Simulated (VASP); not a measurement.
# BP (F-43m) in VASP: a series of runs

The runs below take BP through single point, with PBE.

Program: VASP 6.6.1. These are calculated values, not measurements. Logs are shortened: lines on timing, memory, paths and dates and some standing lists are left out, and cuts for length are marked.

### Step 1. The cell of the first run

Symmetry: F-43m, No. 216, cubic system. The conventional cell has a = 4.568 Å, b = 4.568 Å, c = 4.568 Å, α = 90.00°, β = 90.00°, γ = 90.00°. B (site symmetry -43m) has 4 P at 1.98 Å within 2.6 Å. Within 2.6 Å of P (site symmetry -43m) lie 4 B at 1.98 Å.

### Step 2. Single point, PBE (11.92 Å³/atom)

The input, INCAR:

```
SYSTEM = BP
PREC = Accurate
ENCUT = 500
EDIFF = 1E-6
ISMEAR = -1
SIGMA = 0.02
LREAL = .FALSE.
LASPH = .TRUE.
NELM = 120
ALGO = Normal
ISIF = 2
LWAVE = .FALSE.
LCHARG = .TRUE.
GGA = PE
LELF = .TRUE.
LVHAR = .TRUE.
NBANDS = 11
GGA_COMPAT = .FALSE.
```

The input, KPOINTS:

```
regular mesh
0
G
  16 16 16
  0 0 0
```

The input, POSCAR:

```
BP
1.0
    0.0000000000      2.2840269280      2.2840269280
    2.2840269280      0.0000000000      2.2840269280
    2.2840269280      2.2840269280      0.0000000000
B P
1 1
Direct
    0.0000000000      0.0000000000      0.0000000000
    0.2500000000      0.2500000000      0.2500000000
```

Potentials or basis: VASP PAW PBE potentials, release 64 (B, P).

Started as:

```bash
$ cat potpaw_PBE.64/B/POTCAR potpaw_PBE.64/P/POTCAR > POTCAR
$ mpirun -np 1 vasp_std > vasp.out
```

OUTCAR:

```text
SYSTEM = BP
   PREC = Accurate
   ENCUT = 500
   EDIFF = 1E-6
   ISMEAR = -1
   LREAL = .FALSE.
   LASPH = .TRUE.
   NELM = 120
   ISIF = 2
   GGA = PE

 ion  position               nearest neighbor table
   1  0.000  0.000  0.000-   2 1.98   2 1.98   2 1.98   2 1.98
   2  0.250  0.250  0.250-   1 1.98   1 1.98   1 1.98   1 1.98

  LATTYP: Found a face centered cubic cell.
 ALAT       =     4.5680538560

  Lattice vectors:

 A1 = (   0.0000000000,   2.2840269280,   2.2840269280)
 A2 = (   2.2840269280,   0.0000000000,   2.2840269280)
 A3 = (   2.2840269280,   2.2840269280,   0.0000000000)

Analysis of symmetry for initial positions (statically):
=====================================================================
 Subroutine PRICEL returns:
 Original cell was already a primitive cell.

 Routine SETGRP: Setting up the symmetry group for a
 face centered cubic supercell.

 Subroutine GETGRP returns: Found 24 space group operations
 (whereof 24 operations were pure point group operations)
 out of a pool of 48 trial point group operations.

The static configuration has the point symmetry T_d .

Analysis of symmetry for dynamics (positions and initial velocities):
=====================================================================
 Subroutine PRICEL returns:
 Original cell was already a primitive cell.

 Routine SETGRP: Setting up the symmetry group for a
 face centered cubic supercell.

 Subroutine GETGRP returns: Found 24 space group operations
 (whereof 24 operations were pure point group operations)
 out of a pool of 48 trial point group operations.

The dynamic configuration has the point symmetry T_d .

 Subroutine INISYM returns: Found 24 space group operations
 (whereof 24 operations are pure point group operations),
 and found     1 'primitive' translations

----------------------------------------------------------------------------------------

                                     Primitive cell

  volume of cell :      23.8305

  direct lattice vectors                    reciprocal lattice vectors
     0.000000000  2.284026928  2.284026928    -0.218911605  0.218911605  0.218911605
     2.284026928  0.000000000  2.284026928     0.218911605 -0.218911605  0.218911605
     2.284026928  2.284026928  0.000000000     0.218911605  0.218911605 -0.218911605

  length of vectors
     3.230101858  3.230101858  3.230101858     0.379166022  0.379166022  0.379166022

  position of ions in fractional coordinates (direct lattice)
     0.000000000  0.000000000  0.000000000
     0.250000000  0.250000000  0.250000000

  ion indices of the primitive-cell ions
   primitive index   ion index
                 1           1
                 2           2

----------------------------------------------------------------------------------------

 KPOINTS: regular mesh

Automatic generation of k-mesh.
 Grid dimensions read from file:
 generate k-points for:   16   16   16

 Generating k-lattice:

  Cartesian coordinates                     Fractional coordinates (reciprocal lattice)
    -0.013681975  0.013681975  0.013681975     0.062500000  0.000000000  0.000000000
     0.013681975 -0.013681975  0.013681975     0.000000000  0.062500000  0.000000000
     0.013681975  0.013681975 -0.013681975     0.000000000  0.000000000  0.062500000

  Length of vectors
     0.023697876  0.023697876  0.023697876

  Shift w.r.t. Gamma in fractional coordinates (k-lattice)
     0.000000000  0.000000000  0.000000000

 Subroutine IBZKPT returns following result:
 ===========================================

 Found    145 irreducible k-points:

 Following reciprocal coordinates:
            Coordinates               Weight
  0.000000  0.000000  0.000000      1.000000
  0.062500  0.000000  0.000000      8.000000
  0.125000  0.000000  0.000000      8.000000
  0.187500  0.000000  0.000000      8.000000
  0.250000  0.000000  0.000000      8.000000
  0.312500  0.000000  0.000000      8.000000
[... 16 lines left out ...]
 -0.125000  0.062500  0.000000     24.000000
 -0.062500  0.062500  0.000000     12.000000
 [... further k-points ...]
   k-points           NKPTS =    145   k-points in BZ     NKDIM =    145   number of bands    NBANDS=     11
   number of dos      NEDOS =    301   number of ions     NIONS =      2
   total plane-waves  NPLWV =  13824
   dimension x,y,z NGX =    24 NGY =   24 NGZ =   24
   dimension x,y,z NGXF=    48 NGYF=   48 NGZF=   48
   ions per type =               1   1
   NGX,Y,Z   is equivalent  to a cutoff of  12.35, 12.35, 12.35 a.u.
   NGXF,Y,Z  is equivalent  to a cutoff of  24.70, 24.70, 24.70 a.u.
 SYSTEM =  BP
   PREC   = accura    normal or accurate (medium, high low for compatibility)
   ISTART =      0    job   : 0-new  1-cont  2-samecut
   ICHARG =      2    charge: 1-file 2-atom 10-const
   ISPIN  =      1    spin polarized calculation?
   LNONCOLLINEAR =      F non collinear calculations
   LSORBIT =      F    spin-orbit coupling
   LASPH  =      T    aspherical Exc in radial PAW
   ENCUT  =  500.0 eV  36.75 Ry    6.06 a.u.   5.89  5.89  5.89*2*pi/ulx,y,z
   NELM   =    120;   NELMIN=  2; NELMDL= -5     # of ELM steps
   EDIFF  = 0.1E-05   stopping-criterion for ELM
   LREAL  =      F    real-space projection
   EDIFFG = 0.1E-04   stopping-criterion for IOM
   NSW    =      0    number of steps for IOM
   IBRION =     -1    ionic relax: 0-MD 1-quasi-New 2-CG
   NFREE  =      0    steps in history (QN), initial steepest desc. (CG)
   ISIF   =      2    stress and relaxation
   ISYM   =      2    0-nonsym 1-usesym 2-fastsym
   POTIM  = 0.5000    time-step for ionic-motion
   TEBEG  =    0.0;   TEEND  =   0.0 temperature during run
   PSTRESS=    0.0 pullay stress
   NELECT =       8.0000    total number of electrons
   NUPDOWN=      -1.0000    fix difference up-down
   EMIN   =  10.00;   EMAX   =-10.00  energy-range for DOS
   EFERMI =   0.00;   METHOD = LEGACY
   ISMEAR =    -1;   SIGMA  =   0.02  broadening in eV -4-tet -1-fermi 0-gaus
   EFERMI_NEDOS =   21; number of points for ismear=-14 and -15
   IALGO  =     38    algorithm
   IMIX   =      4    mixing-type and parameters
     AMIX     =   0.40;   BMIX     =  1.00
     AMIX_MAG =   1.60;   BMIX_MAG =  1.00
  volume/ion in A,a.u.               =      11.92        80.41
  Fermi-wavevector in a.u.,A,eV,Ry     =   1.137785  2.150102 17.613492  1.294555
  Thomas-Fermi vector in A             =   2.274490
   LORBIT       =      0    0 simple, 1 ext, 2 COOP (PROOUT), +10 PAW based schemes
   GGA     = PE    functional components
   LHFCALC =     F    Hartree Fock is set to
   AEXX    =    0.0000 exact exchange contribution
   IVDW    =     0    specifies the selected vdW correction
   LEPSILON=     F    determine dielectric tensor
   LRPA    =     F    only Hartree local field effects (RPA)
 non-spin polarized calculation
  energy-cutoff  :      500.00
  volume of cell :       23.83
 maximum number of plane-waves:       620
   NGX = 11   NGY = 11   NGZ = 11

 number of electron       7.9999999 magnetization

 Free energy of the ion-electron system (eV)
  ---------------------------------------------------
  ext. energy  EPLUGINS =         0.00000000
  ---------------------------------------------------
  free energy    TOTEN  =       -12.92861745 eV

  energy without entropy =      -12.92861745  energy(sigma->0) =      -12.92861745

 E-fermi :   7.5971     XC(G=0): -10.8223

 val. band max:        7.1998841583   @ k =   0.0000   0.0000   0.0000
 cond. band min:       8.4781529106   @ k =   0.4375   0.4375   0.0000
 fundamental gap:      1.2782687523
 Fermi energy:         7.5971360434

 k-point     1 :       0.0000    0.0000    0.0000
  band No.  band energies     occupation
      1      -8.0848      2.00000
      2       7.1999      2.00000
      3       7.1999      2.00000
      4       7.1999      2.00000
      5      10.5724      0.00000
      6      10.5724      0.00000
      7      10.5724      0.00000
      8      14.2745      0.00000
      9      18.5811      0.00000
     10      19.2729      0.00000
     11      19.2729      0.00000

 k-point     2 :       0.0625    0.0000    0.0000
  band No.  band energies     occupation
      1      -8.0154      2.00000
      2       6.6251      2.00000
      3       7.0762      2.00000
      4       7.0762      2.00000
      5      10.7430      0.00000
      6      10.7430      0.00000
      7      10.7999      0.00000
      8      14.4915      0.00000
      9      18.8116      0.00000
     10      18.9484      0.00000
     11      18.9484      0.00000

 k-point     3 :       0.1250    0.0000    0.0000
  band No.  band energies     occupation
      1      -7.8083      2.00000
      2       5.3657      2.00000
      3       6.7792      2.00000
      4       6.7792      2.00000
      5      11.0771      0.00000
      6      11.1544      0.00000
      7      11.1544      0.00000
      8      15.0941      0.00000
      9      18.3823      0.00000
     10      18.3823      0.00000
     11      19.4008      0.00000

 k-point     4 :       0.1875    0.0000    0.0000
  band No.  band energies     occupation
      1      -7.4668      2.00000
      2       3.8987      2.00000
      3       6.4288      2.00000
      4       6.4288      2.00000
      5      11.1540      0.00000
      6      11.6068      0.00000
      7      11.6068      0.00000
      8      15.8864      0.00000
      9      18.0303      0.00000
     10      18.0303      0.00000
     11      19.9383      0.00000

 k-point     5 :       0.2500    0.0000    0.0000
  band No.  band energies     occupation
      1      -6.9981      2.00000
      2       2.4137      2.00000
      3       6.0999      2.00000
      4       6.0999      2.00000
      5      11.1059      0.00000
      6      11.9224      0.00000
      7      11.9224      0.00000
      8      16.6246      0.00000
      9      18.1211      0.00000
     10      18.1211      0.00000
     11      20.0879      0.00000
[... 211 lines left out ...]
 k-point    21 :      -0.2500    0.0625    0.0000
  band No.  band energies     occupation
      1      -6.7562      2.00000
      2       1.9643      2.00000
      3       5.3210      2.00000
      4       6.2233      2.00000
      5      11.3233      0.00000
      6      11.8033      0.00000
      7      12.3351      0.00000
      8      16.3720      0.00000
      9      17.5073      0.00000
     10      19.4271      0.00000
     11      20.4883      0.00000

 k-point    22 :      -0.1875    0.0625    0.0000
  band No.  band energies     occupation
      1      -7.2637      2.00000
      2       3.4167      2.00000
      3       5.6017      2.00000
      4       6.5733      2.00000
      5      11.3652      0.00000
      6      11.4813      0.00000
      7      12.1502      0.00000
      8      15.8494      0.00000
      9      17.3067      0.00000
     10      18.9528      0.00000
     11      20.3132      0.00000

 k-point    23 :      -0.1250    0.0625    0.0000
  band No.  band energies     occupation
      1      -7.6480      2.00000
      2       4.8665      2.00000
      3       5.9665      2.00000
      4       6.8987      2.00000
      5      11.0677      0.00000
      6      11.2674      0.00000
      7      11.7612      0.00000
      8      15.3152      0.00000
      9      17.5908      0.00000
     10      18.8072      0.00000
     11      19.8213      0.00000

 k-point    24 :      -0.0625    0.0625    0.0000
  band No.  band energies     occupation
      1      -7.9001      2.00000
      2       6.0847      2.00000
      3       6.4556      2.00000
      4       7.1027      2.00000
      5      10.7578      0.00000
      6      10.9710      0.00000
      7      11.2962      0.00000
      8      14.7937      0.00000
      9      18.2138      0.00000
     10      18.9730      0.00000
     11      19.1747      0.00000

 [... further k-points ...]

------------------------ aborting loop because EDIFF is reached ----------------------------------------

  FORCE on cell =-STRESS in cart. coord.  units (eV):
  Direction    XX          YY          ZZ          XY          YZ          ZX
  --------------------------------------------------------------------------------------
  -------------------------------------------------------------------------------------
  Total       -0.3348691     -0.3348691     -0.3348691     -0.0000000     -0.0000000     -0.0000000
  in kB      -22.5139630    -22.5139630    -22.5139630     -0.0000000     -0.0000000     -0.0000000
  external PRESSURE =     -22.5139630 kB  Pullay stress =       0.0000000 kB

 VOLUME and BASIS-vectors are now :
 -----------------------------------------------------------------------------
  energy-cutoff  :      500.00
  volume of cell :       23.83
      direct lattice vectors                 reciprocal lattice vectors
     0.000000000  2.284026928  2.284026928    -0.218911605  0.218911605  0.218911605
     2.284026928  0.000000000  2.284026928     0.218911605 -0.218911605  0.218911605
     2.284026928  2.284026928  0.000000000     0.218911605  0.218911605 -0.218911605

 POSITION                                       TOTAL-FORCE (eV/Angst)
 -----------------------------------------------------------------------------------
      0.00000      0.00000      0.00000         0.000000      0.000000      0.000000
      1.14201      1.14201      1.14201        -0.000000     -0.000000     -0.000000
 -----------------------------------------------------------------------------------
    total drift:                                0.000000      0.000000      0.000000

  FREE ENERGIE OF THE ION-ELECTRON SYSTEM (eV)
  ---------------------------------------------------
  free  energy   TOTEN  =       -12.9286174505 eV

  energy  without entropy=      -12.9286174505  energy(sigma->0) =      -12.92861745
```

It took 10 s on 1 thread of Intel Xeon 6975P-C (Granite Rapids), shared host; peak memory 0.15 GiB.

Results:

```
Free energy            : -12.9286 eV
Pressure               : -2.3 GPa
Band gap on the k mesh : 1.28 eV (least direct gap 3.37 eV)
```

Levels at points of the mesh, in eV from the valence-band top:
| k point | band 1 | band 2 | band 3 | band 4 | band 5 | band 6 | band 7 | band 8 |
| --- | --- | --- | --- | --- | --- | --- | --- | --- |
| (0.00, 0.00, 0.00) | -15.28 | 0.00 | 0.00 | 0.00 | 3.37 | 3.37 | 3.37 | 7.07 |
| (0.50, 0.00, 0.00) | -12.04 | -8.89 | -1.73 | -1.73 | 3.66 | 4.70 | 4.70 | 10.06 |
| (0.50, 0.50, 0.00) | -10.53 | -8.48 | -4.04 | -4.04 | 1.37 | 1.68 | 11.94 | 11.94 |

A k mesh can miss the band edges.

### Step 3. Single point, PBE (12.15 Å³/atom)

This run uses another cell than the first one, of 12.15 Å³/atom.

The input, INCAR:

```
SYSTEM = BP
PREC = Accurate ; ENCUT = 500
EDIFF = 1E-6 ; ISMEAR = -1
SIGMA = 0.02 ; LREAL = .FALSE.
LASPH = .TRUE. ; NELM = 120
ALGO = Normal ; ISIF = 2
LWAVE = .FALSE. ; LCHARG = .TRUE.
GGA = PE ; LELF = .TRUE.
LVHAR = .TRUE. ; NBANDS = 11
GGA_COMPAT = .FALSE.
```

The input, KPOINTS:

```
Automatic mesh
0
G
  16 16 16
  0 0 0
```

The input, POSCAR:

```
BP
1.0
    0.0000000000      2.2988586873      2.2988586873
    2.2988586873      0.0000000000      2.2988586873
    2.2988586873      2.2988586873      0.0000000000
B P
1 1
Direct
    0.0000000000      0.0000000000      0.0000000000
    0.2500000000      0.2500000000      0.2500000000
```

Potentials or basis: VASP PAW PBE potentials, release 64 (B, P).

Started as:

```bash
$ cat potpaw_PBE.64/B/POTCAR potpaw_PBE.64/P/POTCAR > POTCAR
$ mpirun -np 1 vasp_std > vasp.out
```

Wall time 10 s (1 thread of Intel Xeon 6975P-C (Granite Rapids), shared host); peak memory 0.15 GiB.

It converged, with:

| Item | Value |
| --- | --- |
| Free energy | -12.9180 eV |
| Pressure | -5.1 GPa |
| Band gap on the k mesh | 1.31 eV (least direct gap 3.35 eV) |

Levels at points of the mesh, in eV from the valence-band top:
```csv
k point,band 1,band 2,band 3,band 4,band 5,band 6,band 7,band 8
"(0.00, 0.00, 0.00)",-15.11,0.00,0.00,0.00,3.35,3.35,3.35,6.78
"(0.50, 0.00, 0.00)",-11.94,-8.76,-1.71,-1.71,3.55,4.69,4.69,9.99
"(0.50, 0.50, 0.00)",-10.47,-8.38,-3.97,-3.97,1.41,1.70,11.76,11.76
```

Caveat: the cell stands under tension. A k mesh can miss the band edges.
